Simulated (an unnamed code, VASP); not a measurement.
## Rb in VASP and in the unnamed code

INCAR

```
PREC = Accurate ; ENCUT = 520
EDIFF = 1E-7 ; ISMEAR = -1
SIGMA = 0.05 ; LREAL = F
LASPH = T ; NELM = 100
ALGO = Normal ; ISIF = 2
LWAVE = F ; LCHARG = F
GGA = RE ; NBANDS = 10
```

KPOINTS

```
regular mesh
0
Gamma
  4 4 4
```

Contents of POSCAR:

```
Rb
1.0
   -2.8025000000      2.8025000000      2.8025000000
    2.8025000000     -2.8025000000      2.8025000000
    2.8025000000      2.8025000000     -2.8025000000
Rb
1
Direct
    0.0000000000      0.0000000000      0.0000000000
```

Contents of input.yaml:

```yaml
crystal:
  lattice:
    - [-2.8025, 2.8025, 2.8025]
    - [2.8025, -2.8025, 2.8025]
    - [2.8025, 2.8025, -2.8025]
  atoms:
    - { symbol: Rb, position: [0.0, 0.0, 0.0] }
hamiltonian:
  xc: revpbe
  pseudopotentials: { kind: paw }
kpoints:
  mp_grid: { grid: [4, 4, 4] }
  band_path:
    path:
      - [[0.0, 0.0, 0.0], [0.5, -0.5, 0.5], [0.0, 0.0, 0.5], [0.0, 0.0, 0.0], [0.25, 0.25, 0.25], [0.5, -0.5, 0.5]]
      - [[0.25, 0.25, 0.25], [0.0, 0.0, 0.5]]
    npoints: 14
scf:
  occupations: { method: fermi_dirac, width: 0.05 }
  n_extra_bands: 6
output:
  forces: true
  stress: true
  eigenvalues: true
  fatbands: true
```

Alike in both runs: functional revPBE; k mesh 4 × 4 × 4; occupations fermi-dirac, width 0.05 eV; no spin polarisation.

|  | VASP | unnamed code |
| --- | --- | --- |
| version | VASP 6.6.1 | unnamed code |
| potentials or method | VASP PAW PBE potentials, release 64 (Rb_sv) | unnamed-code PAW |
| plane-wave cutoff (eV) | 520 | 420 |
| valence electrons in the cell | 9 | 9 |
| task | single point | band structure |

```csv
,VASP,unnamed code,unnamed code less VASP
gap on the k mesh at the Fermi level (eV),none,none,-
pressure (GPa),0.4,0.4,0.00
```

VASP's potentials were made for PBE, not for revPBE. A gap of «none» marks a metal or a gap that the smearing closes.

The k mesh is coarse, so the values compare programs but aren't converged.

Cost of the runs:

- unnamed code: 2.2 s of wall time on 2 threads of an Arm Neoverse V1, started by `dft run input.yaml --threads 2 --pin off --max-ram 5632MiB --backend cpu --events-out ev --progress --plain --runs-dir out`.

Each run was timed once on a host shared with other jobs, which can slow it. A time includes anything else that the run computed. The unnamed code was a development build. These times show the scale of the cost.
